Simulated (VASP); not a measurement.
# CsSnI3 (Pm-3m) in VASP: single point with PBE

Aim: the single point of CsSnI3 with PBE.

Program: VASP 6.6.1. These are calculated values, not measurements. Logs are shortened: lines on timing, memory, paths and dates and some standing lists are left out, and cuts for length are marked.

**1. The cell of the first run**

Symmetry: Pm-3m, No. 221, cubic system. The conventional cell has a = 6.206 Å, b = 6.206 Å, c = 6.206 Å, α = 90.00°, β = 90.00°, γ = 90.00°. Within 5.8 Å of Cs (site symmetry m-3m) lie 12 I at 4.39 Å and 8 Sn at 5.37 Å. Sn (site symmetry m-3m) has 6 I at 3.10 Å within 4.1 Å. I (site symmetry 4/mmm) has 2 Sn at 3.10 Å within 4.1 Å.

**2. Single point, PBE**

File INCAR:

```
ALGO = Normal
EDIFF = 1E-6
ENCUT = 500
GGA = PE
GGA_COMPAT = False
ISIF = 2
ISMEAR = 0
LASPH = True
LCHARG = False
LREAL = False
LWAVE = False
NBANDS = 30
NELM = 120
PREC = Accurate
SIGMA = 0.1
```

File KPOINTS:

```
k-points
0
Gamma
  4 4 4
```

File POSCAR:

```
CsSnI3
1.0
    6.2057000000      0.0000000000      0.0000000000
    0.0000000000      6.2057000000      0.0000000000
    0.0000000000      0.0000000000      6.2057000000
Cs Sn I
1 1 3
Direct
    0.0000000000      0.0000000000      0.0000000000
    0.5000000000      0.5000000000      0.5000000000
    0.0000000000      0.5000000000      0.5000000000
    0.5000000000      0.0000000000      0.5000000000
    0.5000000000      0.5000000000      0.0000000000
```

Potentials or basis: VASP PAW PBE potentials, release 64 (Cs_sv, Sn_d, I).

The run is started by

```
$ cat potpaw_PBE.64/Cs_sv/POTCAR potpaw_PBE.64/Sn_d/POTCAR potpaw_PBE.64/I/POTCAR > POTCAR
$ mpirun -np 1 vasp_std > vasp.out
```

OUTCAR:

```text
EDIFF = 1E-6
   ENCUT = 500
   GGA = PE
   ISIF = 2
   ISMEAR = 0
   LASPH = True
   LREAL = False
   NELM = 120
   PREC = Accurate

 ion  position               nearest neighbor table
   1  0.000  0.000  0.000-
   2  0.500  0.500  0.500-   3 3.10   4 3.10   5 3.10   5 3.10   4 3.10   3 3.10
   3  0.000  0.500  0.500-   2 3.10   2 3.10
   4  0.500  0.000  0.500-   2 3.10   2 3.10
   5  0.500  0.500  0.000-   2 3.10   2 3.10

  LATTYP: Found a simple cubic cell.
 ALAT       =     6.2057000000

  Lattice vectors:

 A1 = (   6.2057000000,   0.0000000000,   0.0000000000)
 A2 = (   0.0000000000,   6.2057000000,   0.0000000000)
 A3 = (   0.0000000000,   0.0000000000,   6.2057000000)

Analysis of symmetry for initial positions (statically):
=====================================================================
 Subroutine PRICEL returns:
 Original cell was already a primitive cell.

 Routine SETGRP: Setting up the symmetry group for a
 simple cubic supercell.

 Subroutine GETGRP returns: Found 48 space group operations
 (whereof 48 operations were pure point group operations)
 out of a pool of 48 trial point group operations.

The static configuration has the point symmetry O_h .

Analysis of symmetry for dynamics (positions and initial velocities):
=====================================================================
 Subroutine PRICEL returns:
 Original cell was already a primitive cell.

 Routine SETGRP: Setting up the symmetry group for a
 simple cubic supercell.

 Subroutine GETGRP returns: Found 48 space group operations
 (whereof 48 operations were pure point group operations)
 out of a pool of 48 trial point group operations.

The dynamic configuration has the point symmetry O_h .

 Subroutine INISYM returns: Found 48 space group operations
 (whereof 48 operations are pure point group operations),
 and found     1 'primitive' translations

----------------------------------------------------------------------------------------

                                     Primitive cell

  volume of cell :     238.9859

  direct lattice vectors                    reciprocal lattice vectors
     6.205700000  0.000000000  0.000000000     0.161142176  0.000000000  0.000000000
     0.000000000  6.205700000  0.000000000     0.000000000  0.161142176  0.000000000
     0.000000000  0.000000000  6.205700000     0.000000000  0.000000000  0.161142176

  length of vectors
     6.205700000  6.205700000  6.205700000     0.161142176  0.161142176  0.161142176

  position of ions in fractional coordinates (direct lattice)
     0.000000000  0.000000000  0.000000000
     0.500000000  0.500000000  0.500000000
     0.000000000  0.500000000  0.500000000
     0.500000000  0.000000000  0.500000000
     0.500000000  0.500000000  0.000000000

  ion indices of the primitive-cell ions
   primitive index   ion index
                 1           1
                 2           2
                 3           3
                 4           4
                 5           5

----------------------------------------------------------------------------------------

 KPOINTS: k-points

Automatic generation of k-mesh.
 Grid dimensions read from file:
 generate k-points for:    4    4    4

 Generating k-lattice:

  Cartesian coordinates                     Fractional coordinates (reciprocal lattice)
     0.040285544  0.000000000  0.000000000     0.250000000  0.000000000  0.000000000
     0.000000000  0.040285544  0.000000000     0.000000000  0.250000000  0.000000000
     0.000000000  0.000000000  0.040285544     0.000000000  0.000000000  0.250000000

  Length of vectors
     0.040285544  0.040285544  0.040285544

  Shift w.r.t. Gamma in fractional coordinates (k-lattice)
     0.000000000  0.000000000  0.000000000

 Subroutine IBZKPT returns following result:
 ===========================================

 Found     10 irreducible k-points:

 Following reciprocal coordinates:
            Coordinates               Weight
  0.000000  0.000000  0.000000      1.000000
  0.250000  0.000000  0.000000      6.000000
  0.500000  0.000000  0.000000      3.000000
  0.250000  0.250000  0.000000     12.000000
  0.500000  0.250000  0.000000     12.000000
  0.500000  0.500000  0.000000      3.000000
  0.250000  0.250000  0.250000      8.000000
  0.500000  0.250000  0.250000     12.000000
  0.500000  0.500000  0.250000      6.000000
  0.500000  0.500000  0.500000      1.000000
   k-points           NKPTS =     10   k-points in BZ     NKDIM =     10   number of bands    NBANDS=     30
   number of dos      NEDOS =    301   number of ions     NIONS =      5
   total plane-waves  NPLWV = 110592
   dimension x,y,z NGX =    48 NGY =   48 NGZ =   48
   dimension x,y,z NGXF=    96 NGYF=   96 NGZF=   96
   ions per type =               1   1   3
   NGX,Y,Z   is equivalent  to a cutoff of  12.86, 12.86, 12.86 a.u.
   NGXF,Y,Z  is equivalent  to a cutoff of  25.72, 25.72, 25.72 a.u.
 SYSTEM =  unknown system
   PREC   = accura    normal or accurate (medium, high low for compatibility)
   ISTART =      0    job   : 0-new  1-cont  2-samecut
   ICHARG =      2    charge: 1-file 2-atom 10-const
   ISPIN  =      1    spin polarized calculation?
   LNONCOLLINEAR =      F non collinear calculations
   LSORBIT =      F    spin-orbit coupling
   LASPH  =      T    aspherical Exc in radial PAW
   ENCUT  =  500.0 eV  36.75 Ry    6.06 a.u.  11.31 11.31 11.31*2*pi/ulx,y,z
   NELM   =    120;   NELMIN=  2; NELMDL= -5     # of ELM steps
   EDIFF  = 0.1E-05   stopping-criterion for ELM
   LREAL  =      F    real-space projection
   EDIFFG = 0.1E-04   stopping-criterion for IOM
   NSW    =      0    number of steps for IOM
   IBRION =     -1    ionic relax: 0-MD 1-quasi-New 2-CG
   NFREE  =      0    steps in history (QN), initial steepest desc. (CG)
   ISIF   =      2    stress and relaxation
   ISYM   =      2    0-nonsym 1-usesym 2-fastsym
   POTIM  = 0.5000    time-step for ionic-motion
   TEBEG  =    0.0;   TEEND  =   0.0 temperature during run
   PSTRESS=    0.0 pullay stress
   NELECT =      44.0000    total number of electrons
   NUPDOWN=      -1.0000    fix difference up-down
   EMIN   =  10.00;   EMAX   =-10.00  energy-range for DOS
   EFERMI =   0.00;   METHOD = LEGACY
   ISMEAR =     0;   SIGMA  =   0.10  broadening in eV -4-tet -1-fermi 0-gaus
   EFERMI_NEDOS =   21; number of points for ismear=-14 and -15
   IALGO  =     38    algorithm
   IMIX   =      4    mixing-type and parameters
     AMIX     =   0.40;   BMIX     =  1.00
     AMIX_MAG =   1.60;   BMIX_MAG =  1.00
  volume/ion in A,a.u.               =      47.80       322.55
  Fermi-wavevector in a.u.,A,eV,Ry     =   0.931326  1.759950 11.801253  0.867368
  Thomas-Fermi vector in A             =   2.057807
   LORBIT       =      0    0 simple, 1 ext, 2 COOP (PROOUT), +10 PAW based schemes
   GGA     = PE    functional components
   LHFCALC =     F    Hartree Fock is set to
   AEXX    =    0.0000 exact exchange contribution
   IVDW    =     0    specifies the selected vdW correction
   LEPSILON=     F    determine dielectric tensor
   LRPA    =     F    only Hartree local field effects (RPA)
 non-spin polarized calculation
 Gauss-broadening in eV      SIGMA  =   0.10
  energy-cutoff  :      500.00
  volume of cell :      238.99
 maximum number of plane-waves:      6090
 NGX is ok and might be reduce to    48

 number of electron      43.9999983 magnetization

 Free energy of the ion-electron system (eV)
  ---------------------------------------------------
  ext. energy  EPLUGINS =         0.00000000
  ---------------------------------------------------
  free energy    TOTEN  =       -13.94646754 eV

  energy without entropy =      -13.94615715  energy(sigma->0) =      -13.94631235

 E-fermi :   3.0442     XC(G=0):  -7.5232

 val. band max:        2.9093122007   @ k =   0.5000   0.5000   0.5000
 cond. band min:       3.2103147309   @ k =   0.5000   0.5000   0.5000
 fundamental gap:      0.3010025302
 Fermi energy:         3.0442009715

 k-point     1 :       0.0000    0.0000    0.0000
  band No.  band energies     occupation
      1     -19.4251      2.00000
      2     -19.2479      2.00000
      3     -19.2479      2.00000
      4     -19.2282      2.00000
      5     -19.2282      2.00000
      6     -19.2282      2.00000
[... 22 lines left out ...]
     29       7.5870      0.00000
     30       7.5870      0.00000

 k-point     2 :       0.2500    0.0000    0.0000
  band No.  band energies     occupation
      1     -19.4249      2.00000
      2     -19.2479      2.00000
      3     -19.2472      2.00000
      4     -19.2283      2.00000
      5     -19.2283      2.00000
      6     -19.2282      2.00000
[... 22 lines left out ...]
     29       6.8240      0.00000
     30       7.4994      0.00000

 k-point     3 :       0.5000    0.0000    0.0000
  band No.  band energies     occupation
      1     -19.4247      2.00000
      2     -19.2479      2.00000
      3     -19.2464      2.00000
      4     -19.2283      2.00000
      5     -19.2283      2.00000
      6     -19.2282      2.00000
[... 22 lines left out ...]
     29       7.2204      0.00000
     30       7.2204      0.00000

 k-point     4 :       0.2500    0.2500    0.0000
  band No.  band energies     occupation
      1     -19.4247      2.00000
      2     -19.2475      2.00000
      3     -19.2468      2.00000
      4     -19.2283      2.00000
      5     -19.2283      2.00000
      6     -19.2283      2.00000
[... 22 lines left out ...]
     29       7.0803      0.00000
     30       7.3787      0.00000

 k-point     5 :       0.5000    0.2500    0.0000
  band No.  band energies     occupation
      1     -19.4246      2.00000
      2     -19.2475      2.00000
      3     -19.2461      2.00000
      4     -19.2284      2.00000
      5     -19.2284      2.00000
      6     -19.2283      2.00000
[... 22 lines left out ...]
     29       7.4055      0.00000
     30       7.8674      0.00000

 k-point     6 :       0.5000    0.5000    0.0000
  band No.  band energies     occupation
      1     -19.4244      2.00000
      2     -19.2472      2.00000
      3     -19.2456      2.00000
      4     -19.2285      2.00000
      5     -19.2284      2.00000
      6     -19.2284      2.00000
[... 22 lines left out ...]
     29       8.0739      0.00000
     30       8.1118      0.00000

 k-point     7 :       0.2500    0.2500    0.2500
  band No.  band energies     occupation
      1     -19.4246      2.00000
      2     -19.2468      2.00000
      3     -19.2468      2.00000
      4     -19.2283      2.00000
      5     -19.2283      2.00000
      6     -19.2283      2.00000
[... 22 lines left out ...]
     29       7.5725      0.00000
     30       7.7928      0.00000

 k-point     8 :       0.5000    0.2500    0.2500
  band No.  band energies     occupation
      1     -19.4244      2.00000
      2     -19.2468      2.00000
      3     -19.2460      2.00000
      4     -19.2284      2.00000
      5     -19.2284      2.00000
      6     -19.2283      2.00000
[... 22 lines left out ...]
     29       7.4768      0.00000
     30       7.4880      0.00000

 k-point     9 :       0.5000    0.5000    0.2500
  band No.  band energies     occupation
      1     -19.4242      2.00000
      2     -19.2464      2.00000
      3     -19.2456      2.00000
      4     -19.2285      2.00000
      5     -19.2284      2.00000
      6     -19.2284      2.00000
[... 22 lines left out ...]
     29       7.1785      0.00000
     30       7.7596      0.00000

 k-point    10 :       0.5000    0.5000    0.5000
  band No.  band energies     occupation
      1     -19.4240      2.00000
      2     -19.2456      2.00000
      3     -19.2456      2.00000
      4     -19.2285      2.00000
      5     -19.2285      2.00000
      6     -19.2285      2.00000
[... 22 lines left out ...]
     29       6.8825      0.00000
     30       8.0677      0.00000

------------------------ aborting loop because EDIFF is reached ----------------------------------------

  FORCE on cell =-STRESS in cart. coord.  units (eV):
  Direction    XX          YY          ZZ          XY          YZ          ZX
  --------------------------------------------------------------------------------------
  -------------------------------------------------------------------------------------
  Total        1.2014493      1.2014493      1.2014493      0.0000000      0.0000000     -0.0000000
  in kB        8.0545948      8.0545948      8.0545948      0.0000000      0.0000000     -0.0000000
  external PRESSURE =       8.0545948 kB  Pullay stress =       0.0000000 kB

 VOLUME and BASIS-vectors are now :
 -----------------------------------------------------------------------------
  energy-cutoff  :      500.00
  volume of cell :      238.99
      direct lattice vectors                 reciprocal lattice vectors
     6.205700000  0.000000000  0.000000000     0.161142176  0.000000000  0.000000000
     0.000000000  6.205700000  0.000000000     0.000000000  0.161142176  0.000000000
     0.000000000  0.000000000  6.205700000     0.000000000  0.000000000  0.161142176

 POSITION                                       TOTAL-FORCE (eV/Angst)
 -----------------------------------------------------------------------------------
      0.00000      0.00000      0.00000         0.000000      0.000000      0.000000
      3.10285      3.10285      3.10285         0.000000      0.000000      0.000000
      0.00000      3.10285      3.10285         0.000000      0.000000      0.000000
      3.10285      0.00000      3.10285         0.000000      0.000000      0.000000
      3.10285      3.10285      0.00000         0.000000      0.000000      0.000000
 -----------------------------------------------------------------------------------
    total drift:                                0.000000     -0.000000     -0.000000

  FREE ENERGIE OF THE ION-ELECTRON SYSTEM (eV)
  ---------------------------------------------------
  free  energy   TOTEN  =       -13.9464675427 eV

  energy  without entropy=      -13.9461571494  energy(sigma->0) =      -13.94631235
```

Run time: 2.2 min. Hardware: 1 thread of Intel Xeon (Emerald Rapids), shared host; peak memory 0.35 GiB.

Results:

- Free energy: -13.9465 eV
- Pressure: 0.8 GPa
- Band gap on the k mesh: 0.30 eV

Caveat: semilocal functionals underestimate gaps, and a narrow one can read as zero; spin-orbit coupling is left out, which moves the levels of the heavy elements. A k mesh can miss the band edges.
